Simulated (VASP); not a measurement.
# MoS2 in VASP: single point with HSE06

Aim: the single point of MoS2 with HSE06.

Everything below comes from runs of VASP 6.6.1. Logs are shortened: lines on timing, memory, paths and dates and some standing lists are left out, and cuts for length are marked.

### 1 The cell of the first run

The cell holds a slab with vacuum, 3 atoms: a = 3.148 Å, b = 3.148 Å, c = 21.320 Å, α = 90.00°, β = 90.00°, γ = 120.00°.

### 2 Single point, HSE06

The input, POSCAR:

```
MoS2
1.0
    3.1478354560      0.0000000000      0.0000000000
   -1.5739177280      2.7261054719      0.0000000000
    0.0000000000      0.0000000000     21.3200000000
S Mo
2 1
Direct
    0.6666666667      0.3333333333      0.3577706284
    0.6666666667      0.3333333333      0.5034140190
    0.3333333333      0.6666666667      0.4306341665
```

The input, INCAR.step1:

```
PREC = Accurate
ENCUT = 400
EDIFF = 1E-5
ISMEAR = 0
SIGMA = 0.04
LREAL = F
LASPH = T
NELM = 120
ALGO = Normal
ISIF = 2
LWAVE = T
LCHARG = F
LDIPOL = T
IDIPOL = 3
DIPOL = 0.5 0.5 0.431
NBANDS = 20
GGA = PE
GGA_COMPAT = F
NELMDL = -8
```

The input, INCAR.step2:

```
PREC = Accurate
ENCUT = 400
EDIFF = 1E-6
ISMEAR = 0
SIGMA = 0.04
LREAL = F
LASPH = T
NELM = 120
ALGO = Normal
ISIF = 2
LWAVE = F
LCHARG = F
LDIPOL = T
IDIPOL = 3
DIPOL = 0.5 0.5 0.431
GGA = PE
LHFCALC = T
HFSCREEN = 0.2079
PRECFOCK = Normal
NBANDS = 20
ISTART = 1
GGA_COMPAT = F
```

The input, KPOINTS:

```
Automatic mesh
0
Gamma
  6 6 1
```

Potentials or basis: VASP PAW PBE potentials, release 64 (S, Mo_sv).

Command:

```console
$ cat potpaw_PBE.64/S/POTCAR potpaw_PBE.64/Mo_sv/POTCAR > POTCAR
$ cp INCAR.step1 INCAR
$ mpirun -np 1 vasp_std > vasp.out
$ cp INCAR.step2 INCAR
$ mpirun -np 1 vasp_std > vasp.out
```

OUTCAR:

```text
PREC = Accurate
   ENCUT = 400
   EDIFF = 1E-6
   ISMEAR = 0
   LREAL = F
   LASPH = T
   NELM = 120
   ISIF = 2
   GGA = PE
   LHFCALC = T
   HFSCREEN = 0.2079
   PRECFOCK = Normal
   ISTART = 1

 ion  position               nearest neighbor table
   1  0.667  0.333  0.358-   3 2.39   3 2.39   3 2.39
   2  0.667  0.333  0.503-   3 2.39   3 2.39   3 2.39
   3  0.333  0.667  0.431-   2 2.39   2 2.39   2 2.39   1 2.39   1 2.39   1 2.39

  LATTYP: Found a hexagonal cell.
 ALAT       =     3.1478354560
 C/A-ratio  =     6.7729080182

  Lattice vectors:

 A1 = (   3.1478354560,   0.0000000000,   0.0000000000)
 A2 = (  -1.5739177280,   2.7261054719,   0.0000000000)
 A3 = (   0.0000000000,   0.0000000000,  21.3200000000)

Analysis of symmetry for initial positions (statically):
=====================================================================
 Subroutine PRICEL returns:
 Original cell was already a primitive cell.

 Routine SETGRP: Setting up the symmetry group for a
 hexagonal supercell.

 Subroutine GETGRP returns: Found  6 space group operations
 (whereof  6 operations were pure point group operations)
 out of a pool of 24 trial point group operations.

The static configuration has the point symmetry C_3v.

Analysis of symmetry for dynamics (positions and initial velocities):
=====================================================================
 Subroutine PRICEL returns:
 Original cell was already a primitive cell.

 Routine SETGRP: Setting up the symmetry group for a
 hexagonal supercell.

 Subroutine GETGRP returns: Found  6 space group operations
 (whereof  6 operations were pure point group operations)
 out of a pool of 24 trial point group operations.

The dynamic configuration has the point symmetry C_3v.

 Subroutine INISYM returns: Found  6 space group operations
 (whereof  6 operations are pure point group operations),
 and found     1 'primitive' translations

----------------------------------------------------------------------------------------

                                     Primitive cell

  volume of cell :     182.9540

  direct lattice vectors                    reciprocal lattice vectors
     3.147835456  0.000000000  0.000000000     0.317678612  0.183411832  0.000000000
    -1.573917728  2.726105472  0.000000000     0.000000000  0.366823665  0.000000000
     0.000000000  0.000000000 21.320000000     0.000000000  0.000000000  0.046904315

  length of vectors
     3.147835456  3.147835456 21.320000000     0.366823665  0.366823665  0.046904315

  position of ions in fractional coordinates (direct lattice)
     0.666666667  0.333333333  0.357770628
     0.666666667  0.333333333  0.503414019
     0.333333333  0.666666667  0.430634166

  ion indices of the primitive-cell ions
   primitive index   ion index
                 1           1
                 2           2
                 3           3

----------------------------------------------------------------------------------------

 KPOINTS: Automatic mesh

Automatic generation of k-mesh.
 Grid dimensions read from file:
 generate k-points for:    6    6    1

 Generating k-lattice:

  Cartesian coordinates                     Fractional coordinates (reciprocal lattice)
     0.052946435  0.030568639  0.000000000     0.166666667  0.000000000  0.000000000
     0.000000000  0.061137277  0.000000000     0.000000000  0.166666667  0.000000000
     0.000000000  0.000000000  0.046904315     0.000000000  0.000000000  1.000000000

  Length of vectors
     0.061137277  0.061137277  0.046904315

  Shift w.r.t. Gamma in fractional coordinates (k-lattice)
     0.000000000  0.000000000  0.000000000

 Subroutine IBZKPT returns following result:
 ===========================================

 Found      7 irreducible k-points:

 Following reciprocal coordinates:
            Coordinates               Weight
  0.000000  0.000000  0.000000      1.000000
  0.166667  0.000000  0.000000      6.000000
  0.333333  0.000000  0.000000      6.000000
  0.500000  0.000000  0.000000      3.000000
  0.166667  0.166667  0.000000      6.000000
  0.333333  0.166667  0.000000     12.000000
  0.333333  0.333333  0.000000      2.000000
   k-points           NKPTS =      7   k-points in BZ     NKDIM =     36   number of bands    NBANDS=     20
   number of dos      NEDOS =    301   number of ions     NIONS =      3
   total plane-waves  NPLWV =  80640
   dimension x,y,z NGX =    24 NGY =   24 NGZ =  140
   dimension x,y,z NGXF=    48 NGYF=   48 NGZF=  280
   ions per type =               2   1
   NGX,Y,Z   is equivalent  to a cutoff of  12.68, 12.68, 10.92 a.u.
   NGXF,Y,Z  is equivalent  to a cutoff of  25.35, 25.35, 21.83 a.u.
 SYSTEM =  unknown system
   PREC   = accura    normal or accurate (medium, high low for compatibility)
   ISTART =      1    job   : 0-new  1-cont  2-samecut
   ICHARG =      0    charge: 1-file 2-atom 10-const
   ISPIN  =      1    spin polarized calculation?
   LNONCOLLINEAR =      F non collinear calculations
   LSORBIT =      F    spin-orbit coupling
   LASPH  =      T    aspherical Exc in radial PAW
   ENCUT  =  400.0 eV  29.40 Ry    5.42 a.u.   5.13  5.13 34.77*2*pi/ulx,y,z
   NELM   =    120;   NELMIN=  2; NELMDL=  0     # of ELM steps
   EDIFF  = 0.1E-05   stopping-criterion for ELM
   LREAL  =      F    real-space projection
   EDIFFG = 0.1E-04   stopping-criterion for IOM
   NSW    =      0    number of steps for IOM
   IBRION =     -1    ionic relax: 0-MD 1-quasi-New 2-CG
   NFREE  =      0    steps in history (QN), initial steepest desc. (CG)
   ISIF   =      2    stress and relaxation
   ISYM   =      3    0-nonsym 1-usesym 2-fastsym
   POTIM  = 0.5000    time-step for ionic-motion
   TEBEG  =    0.0;   TEEND  =   0.0 temperature during run
   PSTRESS=    0.0 pullay stress
   NELECT =      26.0000    total number of electrons
   NUPDOWN=      -1.0000    fix difference up-down
   EMIN   =  10.00;   EMAX   =-10.00  energy-range for DOS
   EFERMI =   0.00;   METHOD = LEGACY
   ISMEAR =     0;   SIGMA  =   0.04  broadening in eV -4-tet -1-fermi 0-gaus
   EFERMI_NEDOS =   21; number of points for ismear=-14 and -15
   IALGO  =     38    algorithm
   IMIX   =      1    mixing-type and parameters
     AMIX     =   0.40;   BMIX     =  1.00
     AMIX_MAG =   1.60;   BMIX_MAG =  1.00
  volume/ion in A,a.u.               =      60.98       411.54
  Fermi-wavevector in a.u.,A,eV,Ry     =   0.854316  1.614424  9.930297  0.729856
  Thomas-Fermi vector in A             =   1.970894
   LORBIT       =      0    0 simple, 1 ext, 2 COOP (PROOUT), +10 PAW based schemes
   GGA     = PE    functional components
   LHFCALC =     T    Hartree Fock is set to
   PRECFOCK=normal    Normal, Fast or Accurate (Low or Medium for compatibility)
   ENCUT4O =  -1.0   cutoff for four orbital integrals eV
   NKREDX  =     1    reduce k-point grid by
   NKREDY  =     1    reduce k-point grid by
   NKREDZ  =     1    reduce k-point grid by
   AEXX    =    0.2500 exact exchange contribution
   HFSCREEN=    0.2079 screening length (either q_TF or 0.3 A-1)
   HFSCREENC=   0.2079 screening length for correlation (either q_TF or 0.3 A-1)
   ENCUTFOCK=  -1.0 apply spherical cutoff to Coloumb kernel
   IVDW    =     0    specifies the selected vdW correction
   LEPSILON=     F    determine dielectric tensor
   LRPA    =     F    only Hartree local field effects (RPA)
 non-spin polarized calculation
 Gauss-broadening in eV      SIGMA  =   0.04
  energy-cutoff  :      400.00
  volume of cell :      182.95
 maximum number of plane-waves:      3342
 NGX is ok and might be reduce to    24
  NGX = 16; NGY = 16; NGZ =108

 number of electron      25.9999999 magnetization

 dipolmoment           0.000000      0.000000      0.000080 electrons x Angstroem

 Free energy of the ion-electron system (eV)
  ---------------------------------------------------
  ext. energy  EPLUGINS =         0.00000000
  ---------------------------------------------------
  free energy    TOTEN  =       -26.17862823 eV

  energy without entropy =      -26.17862823  energy(sigma->0) =      -26.17862823

 E-fermi :  -2.2950     XC(G=0):  -2.9729

 val. band max:       -2.5932011567   @ k =   0.3333   0.3333   0.0000
 cond. band min:      -0.3404937168   @ k =   0.3333   0.3333   0.0000
 fundamental gap:      2.2527074398
 Fermi energy:        -2.2950252569

 k-point     1 :       0.0000    0.0000    0.0000
  band No.  band energies     occupation
      1     -67.4286      2.00000
      2     -40.1860      2.00000
      3     -39.8981      2.00000
      4     -39.8981      2.00000
      5     -18.4465      2.00000
      6     -16.9386      2.00000
[... 12 lines left out ...]
     19       3.5774      0.00000
     20       4.1572      0.00000

 k-point     2 :       0.1667    0.0000    0.0000
  band No.  band energies     occupation
      1     -67.4156      2.00000
      2     -40.1606      2.00000
      3     -40.0275      2.00000
      4     -39.9274      2.00000
      5     -17.9872      2.00000
      6     -16.7577      2.00000
[... 12 lines left out ...]
     19       4.1335      0.00000
     20       4.7497      0.00000

 k-point     3 :       0.3333    0.0000    0.0000
  band No.  band energies     occupation
      1     -67.3896      2.00000
      2     -40.2797      2.00000
      3     -40.1092      2.00000
      4     -39.9859      2.00000
      5     -16.9184      2.00000
      6     -16.3443      2.00000
[... 12 lines left out ...]
     19       5.5506      0.00000
     20       6.2538      0.00000

 k-point     4 :       0.5000    0.0000    0.0000
  band No.  band energies     occupation
      1     -67.3765      2.00000
      2     -40.4024      2.00000
      3     -40.0832      2.00000
      4     -40.0147      2.00000
      5     -16.2552      2.00000
      6     -16.1019      2.00000
[... 12 lines left out ...]
     19       6.2649      0.00000
     20       6.7181      0.00000

 k-point     5 :       0.1667    0.1667    0.0000
  band No.  band energies     occupation
      1     -67.3961      2.00000
      2     -40.1935      2.00000
      3     -40.1222      2.00000
      4     -39.9959      2.00000
      5     -17.2133      2.00000
      6     -16.4513      2.00000
[... 12 lines left out ...]
     19       5.1818      0.00000
     20       5.8218      0.00000

 k-point     6 :       0.3333    0.1667    0.0000
  band No.  band energies     occupation
      1     -67.3765      2.00000
      2     -40.3387      2.00000
      3     -40.0835      2.00000
      4     -40.0809      2.00000
      5     -16.2785      2.00000
      6     -16.0805      2.00000
[... 12 lines left out ...]
     19       6.8681      0.00000
     20       6.9239      0.00000

 k-point     7 :       0.3333    0.3333    0.0000
  band No.  band energies     occupation
      1     -67.3700      2.00000
      2     -40.2687      2.00000
      3     -40.2287      2.00000
      4     -40.0707      2.00000
      5     -15.9357      2.00000
      6     -15.9140      2.00000
[... 12 lines left out ...]
     19       6.0229      0.00000
     20       7.9647      0.00000

------------------------ aborting loop because EDIFF is reached ----------------------------------------

 vacuum level on the upper side and lower side of the slab       (xc-potential included)         0.001        -0.001

  FORCE on cell =-STRESS in cart. coord.  units (eV):
  Direction    XX          YY          ZZ          XY          YZ          ZX
  --------------------------------------------------------------------------------------
  -------------------------------------------------------------------------------------
  Total       -0.1584396     -0.1584396     -0.4710377      0.0000000      0.0000000      0.0000000
  in kB       -1.3874987     -1.3874987     -4.1250039      0.0000000      0.0000000      0.0000000
  external PRESSURE =      -2.3000004 kB  Pullay stress =       0.0000000 kB

 VOLUME and BASIS-vectors are now :
 -----------------------------------------------------------------------------
  energy-cutoff  :      400.00
  volume of cell :      182.95
      direct lattice vectors                 reciprocal lattice vectors
     3.147835456  0.000000000  0.000000000     0.317678612  0.183411832  0.000000000
    -1.573917728  2.726105472  0.000000000     0.000000000  0.366823665  0.000000000
     0.000000000  0.000000000 21.320000000     0.000000000  0.000000000  0.046904315

 POSITION                                       TOTAL-FORCE (eV/Angst)
 -----------------------------------------------------------------------------------
      1.57392      0.90870      7.62767         0.000000     -0.000000      0.127037
      1.57392      0.90870     10.73279         0.000000      0.000000     -0.096918
     -0.00000      1.81740      9.18112        -0.000000      0.000000     -0.030119
 -----------------------------------------------------------------------------------
    total drift:                               -0.000000      0.000000      0.000004

  FREE ENERGIE OF THE ION-ELECTRON SYSTEM (eV)
  ---------------------------------------------------
  free  energy   TOTEN  =       -26.1786282280 eV

  energy  without entropy=      -26.1786282280  energy(sigma->0) =      -26.17862823

 vacuum level on the upper side and lower side of the slab         3.727         3.726
```

It took 25 min on 1 thread of Oxide Virtual Turin-like, shared host; peak memory 0.35 GiB.

Results:

```yaml
Free_energy: -26.1786 eV
Largest_force: 0.127 eV/Å
Band_gap_on_the_k_mesh: 2.25 eV
```

Forces in eV/Å, atoms in the order of the input:
```
S    0.000  0.000  0.127
S    0.000  0.000 -0.097
Mo   0.000  0.000 -0.030
```

Levels at points of the mesh, in eV from the valence-band top:
| k point | band 9 | band 10 | band 11 | band 12 | band 13 | band 14 | band 15 | band 16 | band 17 | band 18 |
| --- | --- | --- | --- | --- | --- | --- | --- | --- | --- | --- |
| (0.00, 0.00, 0.00) | -3.07 | -2.17 | -1.70 | -1.70 | -0.10 | 3.61 | 3.61 | 3.88 | 3.88 | 6.02 |
| (0.50, 0.00, 0.00) | -4.78 | -3.66 | -2.29 | -1.15 | -0.82 | 3.02 | 3.60 | 4.84 | 5.40 | 7.12 |

Caveat: the PAW data sets were made with another functional, which shifts forces and pressure a little.
